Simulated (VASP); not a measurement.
# Ta7Te12 (a cell with a defect) in VASP: further runs

Ta7Te12 (a cell with a defect) is run at these levels: PBE; tasks: single point.

All numbers are computed with VASP 6.6.1; they aren't measurements. Logs are shortened: lines on timing, memory, paths and dates and some standing lists are left out, and cuts for length are marked.

## Step 1: The cell of the first run

The cell holds a defect, 19 atoms: a = 7.014 Å, b = 7.463 Å, c = 10.419 Å, α = 84.91°, β = 99.69°, γ = 103.59°.

## Step 2: Single point, PBE

Contents of INCAR:

```
ALGO = Normal
EDIFF = 1E-6
ENCUT = 400
GGA = PE
GGA_COMPAT = False
ISIF = 2
ISMEAR = 0
LASPH = True
LCHARG = False
LREAL = False
LWAVE = False
NBANDS = 90
NELM = 120
PREC = Accurate
SIGMA = 0.1
```

Contents of KPOINTS:

```
k-points
0
Gamma
  2 2 2
```

Contents of POSCAR:

```
Ta7Te12
1.0
    0.0000000000      7.0138320000      0.0000000000
    0.3724860000     -1.7534580000      7.2441750000
   10.2703980000     -1.7534580000      0.0000000000
Te Ta
12 7
Direct
    0.0449413217      0.2342516574      0.9769925700
    0.4430419629      0.7570699217      0.0171977808
    0.1510117879      0.6950337340      0.6903232635
    0.4063099240      0.3328754482      0.2909567434
    0.2491077836      0.2027930027      0.6386352745
    0.2918933288      0.7873738555      0.3697361351
    0.5398453253      0.2262479855      0.9666453815
    0.9535693813      0.7384135530      0.0586996034
    0.6507036757      0.6633634610      0.7387672219
    0.9036173546      0.3355531858      0.2778600339
    0.7480772186      0.2638013300      0.6252390314
    0.7900418480      0.7650254170      0.3730553327
    0.1027250693      0.0696207643      0.3856102013
    0.5184152773      0.9729751145      0.7664173668
    0.1595592598      0.9550346313      0.8610521199
    0.2791068315      0.0194189124      0.1416111359
    0.6264679703      0.0674833228      0.3888242118
    0.8690672300      0.9468131292      0.6164473241
    0.7787087059      0.0111845724      0.1343929323
```

Potentials or basis: VASP PAW PBE potentials, release 64 (Te, Ta_pv).

Launch:

```bash
cat potpaw_PBE.64/Te/POTCAR potpaw_PBE.64/Ta_pv/POTCAR > POTCAR
mpirun -np 1 vasp_std > vasp.out
```

OUTCAR:

```text
EDIFF = 1E-6
   ENCUT = 400
   GGA = PE
   ISIF = 2
   ISMEAR = 0
   LASPH = True
   LREAL = False
   NELM = 120
   PREC = Accurate

 ion  position               nearest neighbor table
   1  0.045  0.234  0.977-  15 2.83  16 2.83  19 2.83   7 3.51   7 3.51  10 3.63   8 3.65
   2  0.443  0.757  0.017-  19 2.82  15 2.94  16 2.97  14 3.00   7 3.42   8 3.50   8 3.57   9 3.65
                             3 3.67
   3  0.151  0.695  0.690-  15 2.73  14 2.94  18 3.00   9 3.52   9 3.58   6 3.60   2 3.67
   4  0.406  0.333  0.291-  13 2.79  16 2.81  17 2.81  10 3.51  10 3.51
   5  0.249  0.203  0.639-  13 2.84  18 2.88  15 2.89  14 2.92  11 3.45  11 3.63   7 3.67
   6  0.292  0.787  0.370-  17 2.74  13 2.77  16 2.82  12 3.49  12 3.53   3 3.60   8 3.67
   7  0.540  0.226  0.967-  19 2.87  16 2.89  14 2.90  15 3.05   2 3.42   1 3.51   1 3.51   5 3.67

   8  0.954  0.738  0.059-  16 2.79  19 2.84  15 2.87   2 3.50   2 3.57  10 3.60   9 3.65   1 3.65
                             6 3.67  12 3.68
   9  0.651  0.663  0.739-  18 2.66  14 2.74   3 3.52  11 3.55   3 3.58   2 3.65   8 3.65
  10  0.904  0.336  0.278-  13 2.74  17 2.76  19 2.84   4 3.51   4 3.51   8 3.60   1 3.63
  11  0.748  0.264  0.625-  18 2.71  14 2.84  17 2.88   5 3.45   9 3.55   5 3.63
  12  0.790  0.765  0.373-  13 2.76  17 2.79  18 2.89  19 2.96   6 3.49   6 3.53   8 3.68
  13  0.103  0.070  0.386-  10 2.74  12 2.76   6 2.77   4 2.79   5 2.84  18 3.09  16 3.10  19 3.15
                            17 3.34
  14  0.518  0.973  0.766-   9 2.74  15 2.82  11 2.84   7 2.90   5 2.92   3 2.94   2 3.00  18 3.18

  15  0.160  0.955  0.861-   3 2.73  14 2.82   1 2.83   8 2.87   5 2.89   2 2.94  16 2.95  18 2.98
                             7 3.05
  16  0.279  0.019  0.142-   8 2.79   4 2.81   6 2.82   1 2.83   7 2.89  15 2.95   2 2.97  13 3.10
                            17 3.22  19 3.48  19 3.53
  17  0.626  0.067  0.389-   6 2.74  10 2.76  12 2.79   4 2.81  11 2.88  18 2.88  19 3.12  16 3.22
                            13 3.34
  18  0.869  0.947  0.616-   9 2.66  11 2.71   5 2.88  17 2.88  12 2.89  15 2.98   3 3.00  13 3.09
                            14 3.18
  19  0.779  0.011  0.134-   2 2.82   1 2.83   8 2.84  10 2.84   7 2.87  12 2.96  17 3.12  13 3.15
                            16 3.48  16 3.53

  LATTYP: Found a triclinic cell.
 ALAT       =     7.4626692415
 B/A-ratio  =     2.3353015127
 C/A-ratio  =     3.4503355106
 COS(alpha) =     0.0159475699
 COS(beta)  =     0.5874700465
 COS(gamma) =     0.8033650145

  Lattice vectors:

 A1 = (  -0.3724860000,   1.7534580000,  -7.2441750000)
 A2 = (   9.5254260000,   1.7534580000, -14.4883500000)
 A3 = ( -21.2857680000,  -0.0000000000, -14.4883500000)

Analysis of symmetry for initial positions (statically):
=====================================================================
 Subroutine PRICEL returns:
 Original cell was already a primitive cell.

[... 151 lines left out ...]
   EMIN   =  10.00;   EMAX   =-10.00  energy-range for DOS
   EFERMI =   0.00;   METHOD = LEGACY
   ISMEAR =     0;   SIGMA  =   0.10  broadening in eV -4-tet -1-fermi 0-gaus
   EFERMI_NEDOS =   21; number of points for ismear=-14 and -15
   IALGO  =     38    algorithm
   IMIX   =      4    mixing-type and parameters
     AMIX     =   0.40;   BMIX     =  1.00
     AMIX_MAG =   1.60;   BMIX_MAG =  1.00
  volume/ion in A,a.u.               =      27.46       185.34
  Fermi-wavevector in a.u.,A,eV,Ry     =   1.078019  2.037160 15.811669  1.162125
  Thomas-Fermi vector in A             =   2.213946
   LORBIT       =      0    0 simple, 1 ext, 2 COOP (PROOUT), +10 PAW based schemes
   GGA     = PE    functional components
   LHFCALC =     F    Hartree Fock is set to
   AEXX    =    0.0000 exact exchange contribution
   IVDW    =     0    specifies the selected vdW correction
   LEPSILON=     F    determine dielectric tensor
   LRPA    =     F    only Hartree local field effects (RPA)
 non-spin polarized calculation
 Gauss-broadening in eV      SIGMA  =   0.10
  energy-cutoff  :      400.00
  volume of cell :      521.83
 maximum number of plane-waves:      9496
 NGX is ok and might be reduce to    48
   NGX = 23   NGY = 25   NGZ = 33

 number of electron     149.0000008 magnetization

 Free energy of the ion-electron system (eV)
  ---------------------------------------------------
  ext. energy  EPLUGINS =         0.00000000
  ---------------------------------------------------
  free energy    TOTEN  =      -124.29855789 eV

  energy without entropy =     -124.25760086  energy(sigma->0) =     -124.27807937

 E-fermi :   6.0334     XC(G=0):  -9.9946

 val. band max:        6.0231119708   @ k =   0.0000  -0.0000   0.5000
 cond. band min:       6.0573439093   @ k =   0.0000   0.5000   0.0000
 fundamental gap:      0.0342319385
 Fermi energy:         6.0334487893

 k-point     1 :       0.0000    0.0000    0.0000
  band No.  band energies     occupation
      1     -29.1569      2.00000
      2     -28.9506      2.00000
      3     -28.9165      2.00000
      4     -28.7656      2.00000
      5     -28.7497      2.00000
      6     -28.7208      2.00000
[... 701 lines left out ...]
     85       8.0407      0.00000
     86       8.1874      0.00000
 [bands above 86 left out]

------------------------ aborting loop because EDIFF is reached ----------------------------------------

  FORCE on cell =-STRESS in cart. coord.  units (eV):
  Direction    XX          YY          ZZ          XY          YZ          ZX
  --------------------------------------------------------------------------------------
  -------------------------------------------------------------------------------------
  Total       -0.0200110      6.3777756      7.0020247     -0.8751881     -1.3091903      0.0550650
  in kB       -0.0614395     19.5816034     21.4982277     -2.6870790     -4.0195904      0.1690654
  external PRESSURE =      13.6727972 kB  Pullay stress =       0.0000000 kB

 VOLUME and BASIS-vectors are now :
 -----------------------------------------------------------------------------
  energy-cutoff  :      400.00
  volume of cell :      521.83
      direct lattice vectors                 reciprocal lattice vectors
     0.000000000  7.013832000  0.000000000     0.024341803  0.142575414  0.033258862
     0.372486000 -1.753458000  7.244175000     0.000000000  0.000000000  0.138041944
    10.270398000 -1.753458000  0.000000000     0.097367210  0.000000000 -0.005006495

 POSITION                                       TOTAL-FORCE (eV/Angst)
 -----------------------------------------------------------------------------------
     10.12136     -1.80866      1.69696         0.014386      0.001537      0.008343
      0.45863      1.74978      5.48435        -0.024604      0.025341     -0.017989
      7.34879     -1.36999      5.03495        -0.100229      0.032868      0.060884
      3.11223      1.75593      2.41141         0.012476      0.011998      0.000386
      6.63458      0.27179      1.46907         0.028451     -0.028493      0.010589
      4.09062      0.01835      5.70387        -0.018246      0.030069     -0.054756
[... 11 lines left out ...]
      6.68383      3.35438      6.85888        -0.028126     -0.032414      0.067533
      1.38443      5.20647      0.08102         0.037511     -0.007717      0.010187
 -----------------------------------------------------------------------------------
    total drift:                                0.000905     -0.000287      0.000799

  FREE ENERGIE OF THE ION-ELECTRON SYSTEM (eV)
  ---------------------------------------------------
  free  energy   TOTEN  =      -124.2985578858 eV

  energy  without entropy=     -124.2576008580  energy(sigma->0) =     -124.27807937
```

stdout:

```text
POSCAR found type information on POSCAR TeTa
 POSCAR found :  2 types and      19 ions
 scaLAPACK will be used
 -----------------------------------------------------------------------------
|                                                                             |
|                                                                             |
|     You have a (more or less) 'large supercell' and for larger cells it     |
|     might be more efficient to use real-space projection operators.         |
|     Therefore, try LREAL= Auto in the INCAR file.                           |
|     Mind: For very accurate calculation, you might also keep the            |
|     reciprocal projection scheme (i.e. LREAL=.FALSE.).                      |
|                                                                             |
 -----------------------------------------------------------------------------

 LDA part: xc-table for (Slater+PW92), standard interpolation
 POSCAR, INCAR and KPOINTS ok, starting setup
 FFT: planning ... GRIDC
 FFT: planning ... GRID_SOFT
 FFT: planning ... GRID
 WAVECAR not read
 entering main loop
```

Wall time 8.1 min (1 thread of Oxide Virtual Turin-like, shared host); peak memory 0.45 GiB.

What came out:

```yaml
Free_energy: -124.2986 eV
Pressure: 1.4 GPa
Largest_force: 0.122 eV/Å
Band_gap_on_the_k_mesh: zero (an odd number of electrons rules out a gap without spin polarisation)
```

Forces in eV/Å, atoms in the order of the input:
```
Te   0.014  0.002  0.008
Te  -0.025  0.025 -0.018
Te  -0.100  0.033  0.061
Te   0.012  0.012  0.000
Te   0.028 -0.028  0.011
Te  -0.018  0.030 -0.055
Te  -0.024  0.006 -0.007
Te   0.025  0.016 -0.036
Te   0.097  0.033  0.009
Te   0.006  0.017 -0.032
Te  -0.021 -0.027  0.028
Te  -0.002 -0.020 -0.033
Ta   0.040  0.030 -0.039
Ta  -0.070 -0.058  0.011
Ta   0.013 -0.072  0.022
Ta   0.004  0.016 -0.015
Ta   0.010  0.026  0.006
Ta  -0.028 -0.032  0.068
Ta   0.038 -0.008  0.010
```

Levels at points of the mesh, in eV from the Fermi level:
| k point | band 72 | band 73 | band 74 | band 75 | band 76 | band 77 |
| --- | --- | --- | --- | --- | --- | --- |
| (0.00, 0.00, 0.00) | -0.38 | -0.30 | -0.23 | -0.09 | 0.18 | 0.30 |
| (0.50, 0.00, 0.00) | -0.52 | -0.37 | -0.30 | 0.04 | 0.19 | 0.44 |
| (0.00, 0.50, 0.00) | -0.34 | -0.29 | -0.07 | 0.02 | 0.23 | 0.50 |
| (0.50, 0.50, 0.00) | -0.59 | -0.47 | -0.43 | 0.05 | 0.23 | 0.48 |
| (0.00, 0.00, 0.50) | -0.42 | -0.38 | -0.33 | -0.01 | 0.25 | 0.28 |
| (0.50, 0.00, 0.50) | -0.53 | -0.39 | -0.23 | -0.15 | 0.16 | 0.30 |
| (0.00, 0.50, 0.50) | -0.40 | -0.26 | -0.05 | 0.15 | 0.21 | 0.31 |
| (0.50, 0.50, 0.50) | -0.52 | -0.44 | -0.37 | -0.25 | 0.19 | 0.48 |

Caveat: the k points lie up to 0.47 Å⁻¹ apart, too coarse for converged energies and pressures of a metal; spin-orbit coupling is left out, which moves the levels of the heavy elements; an odd number of electrons without spin polarisation forces a metal; a magnetic or distorted state may lie lower.

(Continued in part 2 of 2.)

The gap in the log of VASP goes by the Fermi energy; the results here count the filled bands.